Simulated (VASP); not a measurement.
GaN: single point with PBE

The system is GaN, a slab with vacuum.

```
Ga N
1.0
     0.00000    6.30824    0.00000
    -5.46310   -3.15412    0.00000
     0.00000    0.00000   21.06000
Ga N
4 4
Cartesian
  -1.8210 0.0000 13.7361
  -4.5499 -1.5814 13.7359
  -1.8210 3.1512 13.7494
  -4.5550 1.5726 13.7361
  -0.9079 1.5756 13.7580
  -3.6420 -0.0030 13.7096
  -0.9129 4.7297 13.7582
  -3.6420 3.1483 13.7580
```

```yaml
Program: VASP 6.6.1
Task: single point
Functional: PBE
Potentials_or_basis: VASP PAW PBE potentials, release 64 (Ga_d, N)
Cutoff: 520 eV
k_mesh: 6 × 6 × 1
Occupations: gaussian, width 0.04 eV
Spin: no spin polarisation
```

```json
{
 "Largest force": "0.027 eV/Å",
 "Band gap on the k mesh": "2.46 eV"
}
```

Forces in eV/Å, atoms in the order of the input:
```
Ga   0.002 -0.005  0.023
Ga  -0.006  0.001  0.024
Ga   0.000  0.000  0.012
Ga   0.004  0.005  0.023
N   -0.010 -0.008 -0.023
N    0.000  0.000 -0.011
N    0.012 -0.005 -0.023
N   -0.002  0.013 -0.023
```

Levels at points of the mesh, in eV from the valence-band top:
```tsv
k point	band 33	band 34	band 35	band 36	band 37	band 38	band 39	band 40
(0.00, 0.00, 0.00)	-0.36	-0.36	-0.17	-0.17	2.46	4.78	4.87	4.88
(0.50, 0.00, 0.00)	-1.21	-1.21	-0.43	-0.43	4.39	4.39	5.28	5.29
(0.00, 0.50, 0.00)	-1.21	-1.21	-0.43	-0.43	4.39	4.39	5.28	5.29
(0.50, 0.50, 0.00)	-1.21	-1.21	-0.43	-0.43	4.39	4.39	5.28	5.29
```

Wall time 52 min on 1 thread of Intel Xeon 8259CL, with other jobs on the host, peak memory 1.1 GiB.
